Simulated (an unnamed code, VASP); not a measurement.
# Two plane-wave programs on OsI3

Contents of INCAR:

```
SYSTEM = OsI3
PREC     = Accurate       ! precision mode
ENCUT    = 520            ! plane-wave cutoff, eV
EDIFF    = 1E-6           ! SCF threshold, eV
ISMEAR   = 0              ! smearing method
SIGMA    = 0.05           ! smearing width, eV
LREAL    = .False.        ! projectors in reciprocal space
LASPH    = .True.         ! aspherical terms in the spheres
NELM     = 150            ! most SCF steps
ALGO     = Normal         ! electronic algorithm
ISIF     = 2              ! what is computed and relaxed
LWAVE    = .False.        ! write WAVECAR
LCHARG   = .False.        ! write CHGCAR
ISPIN    = 2              ! spin polarisation
MAGMOM   = 1.83 0 0 0     ! initial moments
LORBIT   = 11             ! projections on sites
LMAXMIX  = 4              ! l up to which the mixer works
LDAU     = .True.         ! DFT+U
LDAUTYPE = 2            
LDAUL    = 2 -1           ! shell
LDAUU    = 2 0            ! U, eV
LDAUJ    = 0 0          
LDAUPRINT= 1            
GGA      = PE             ! functional
NBANDS   = 26             ! bands
```

Contents of KPOINTS:

```
Automatic mesh
0
Gamma
  6 6 6
  0 0 0
```

POSCAR

```
OsI3
1.0
    5.5525372398      0.0000000000      0.0000000000
    0.0000000000      5.5525372398      0.0000000000
    0.0000000000      0.0000000000      5.5525372398
Os I
1 3
Direct
    0.0000000000      0.0000000000      0.0000000000
    0.5000000000      0.0000000000      0.0000000000
    0.0000000000      0.0000000000      0.5000000000
    0.0000000000      0.5000000000      0.0000000000
```

Input for the unnamed code:

```yaml
crystal:
  lattice:
    - [5.5525372398, 0.0, 0.0]
    - [0.0, 5.5525372398, 0.0]
    - [0.0, 0.0, 5.5525372398]
  atoms:
    - { symbol: Os, position: [0.0, 0.0, 0.0], spin: 1.83 }
    - { symbol: I, position: [0.5, 0.0, 0.0] }
    - { symbol: I, position: [0.0, 0.0, 0.5] }
    - { symbol: I, position: [0.0, 0.5, 0.0] }
basis:
  ecutwfc: 420
  ecutrho_ratio: 4
kpoints:
  mp_grid: { grid: [6, 6, 6] }
hamiltonian:
  xc: pbe
  hubbard: { sites: [{ species: Os, l: d, u_eff: 2.0 }] }
scf:
  occupations: { method: gaussian, width: 0.05 }
  lower_state_search: "off"
output:
  forces: true
  stress: true
  eigenvalues: true
  populations: true
  hubbard: { sites: [{ species: Os, l: d }] }
magnetization:
  spin_polarized: true
checkpoint:
  read: start.run
  write: ck
  compress: false
  write_wavefunctions: false
  write_every: 100000
```

Alike in both runs: task single point; functional PBE; k mesh 6 × 6 × 6; occupations gaussian, width 0.05 eV; collinear spin; Hubbard terms Os d U = 2.0 eV.

|  | VASP | unnamed code |
| --- | --- | --- |
| version | VASP 6.6.1 | unnamed code |
| potentials or method | VASP PAW PBE potentials, release 64 (Os, I) | scalar-relativistic, plane waves, PAW |
| plane-wave cutoff (eV) | 520 | 420 |
| valence electrons in the cell | 29 | 67 |

```csv
,VASP,unnamed code,unnamed code less VASP
gap on the k mesh at the Fermi level (eV),none,none,-
pressure (GPa),0.4,-0.3,-0.71
net moment per atom (μB),0.77,0.66,-0.113
size of the moment on the site where the two differ most (μB),2.57,1.78,-0.788
```

The net moments are unlike, so the other rows may belong to different states. Site moments also hang on the region over which each program counts them. The programs project onto different local orbitals, so the same U acts differently, and such runs can settle in different states. A gap of «none» marks a metal or a gap that the smearing closes. VASP's potentials hold 29 valence electrons a cell and the unnamed code's 67, so a difference there can come from the potentials and not from the codes. The unnamed code's warnings: filled band counts differ across k points.

Spin-orbit coupling is off throughout.

How long it took:

|  | unnamed code | VASP |
| --- | --- | --- |
| wall time | 13 s | not given |
| run on | 2 threads | 1 core |
| processor | Arm Neoverse V2 | Intel Xeon 6975P-C (Granite Rapids) |
| launch command | `dft run input.yaml --threads 2 --pin off --max-ram 2662MiB --backend cpu --events-out ev --progress --plain --runs-dir out` | `mpirun -np 1 vasp_std > vasp.out` |

Each run was timed once on a host shared with other jobs, which can slow it. A time includes anything else that the run computed. The unnamed code was a development build.
